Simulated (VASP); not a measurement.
TiCo: single point with PBE

The system is TiCo.

```
Ti Co
1.0
     2.98611    0.00000    0.00000
     0.00000    2.98611    0.00000
     0.00000    0.00000    5.97222
Ti Co
2 2
Cartesian
  0.0000 0.0000 0.0000
  0.0000 0.0000 2.9861
  1.4931 1.4931 1.4931
  1.4931 1.4931 4.4792
```

| Property | Result |
| --- | --- |
| Program | VASP 6.6.1 |
| Task | single point |
| Functional | PBE |
| Potentials or basis | VASP PAW PBE potentials, release 64 (Ti_sv, Co) |
| Cutoff | 600 eV |
| k mesh | 10 × 10 × 5 |
| Occupations | fermi-dirac, width 0.05 eV |
| Spin | collinear spin, antiferromagnetic start |
| Starting moments | [0.0, 0.0, 2.5, -2.5] μB |

```yaml
Pressure: -1.5 GPa
Band_gap_on_the_k_mesh: zero (filled and empty bands overlap)
Net_moment: 0.00 μB per cell
Site_moments: Ti +0.00; Co +0.77, -0.77 μB
Valence_electrons_inside_the_program's_atomic_spheres: Ti 10.29; Co 8.29
```

Stress tensor (GPa, compression positive):
```
-1.87  0.00  0.00
 0.00 -1.87  0.00
 0.00  0.00 -0.72
```

Levels at points of the mesh, in eV from the Fermi level:
Spin up:
```tsv
k point	band 19	band 20	band 21	band 22	band 23	band 24
(0.00, 0.00, 0.00)	-1.33	-1.03	-0.74	-0.05	0.68	0.68
(0.50, 0.00, 0.00)	-0.90	-0.74	-0.19	0.37	0.64	0.65
(0.50, 0.50, 0.00)	-1.30	-0.95	-0.04	0.13	0.64	0.64
```
Spin down:
```
           k point  band 18  band 19  band 20  band 21  band 22  band 23  band 24  band 25
(0.00, 0.00, 0.00)    -1.33    -1.33    -1.03    -0.74    -0.05     0.68     0.68     0.80
(0.50, 0.00, 0.00)    -1.09    -0.90    -0.74    -0.19     0.37     0.64     0.65     0.68
(0.50, 0.50, 0.00)    -2.06    -1.30    -0.95    -0.04     0.13     0.64     0.64     1.21
```

Wall time 6.3 min on 1 thread of Oxide Virtual Turin-like Processor (shared host), peak memory 0.29 GiB.

Caveat: the antiferromagnetic order is the one typed at the start, and another may lie lower.
